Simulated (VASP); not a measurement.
A run of VASP 6.6.1 is set up as follows.

INCAR

```
SYSTEM = Pt
ALGO = Fast ; EDIFF = 1E-6
ENCUT = 520 ; ISIF = 2
ISMEAR = 0 ; LASPH = .True.
LCHARG = .False. ; LREAL = .False.
LWAVE = .False. ; NBANDS = 11
NELM = 60 ; PREC = Accurate
SIGMA = 0.15
```

File KPOINTS:

```
k-points
0
Gamma
  22 22 22
  0 0 0
```

Contents of POSCAR:

```
Pt
1.0
   -1.2891187128      1.4925515299      1.4925515299
    1.4925515299     -1.2891187128      1.4925515299
    1.4925515299      1.4925515299     -1.2891187128
Pt
1
Direct
    0.0000000000      0.0000000000      0.0000000000
```

Potentials or basis: VASP PAW LDA potentials, release 64 (Pt).

Launch:

```console
$ cat potpaw_LDA.64/Pt/POTCAR > POTCAR
$ mpirun -np 1 vasp_std > vasp.out
```

(1) What does it give for the pressure?

(2) What does it give for the band gap on the k mesh?

Results:

(1) 72.1 GPa.

(2) zero (bands 5 and 6 overlap by 3.47 eV).

Caveat: the cell stands under pressure; spin-orbit coupling is left out, which moves the levels of the heavy elements.

Run time: the LDA single point behind this took 1.9 min of wall time on one MPI rank of Intel Xeon Platinum 8375C (Ice Lake). The host was shared with other jobs.
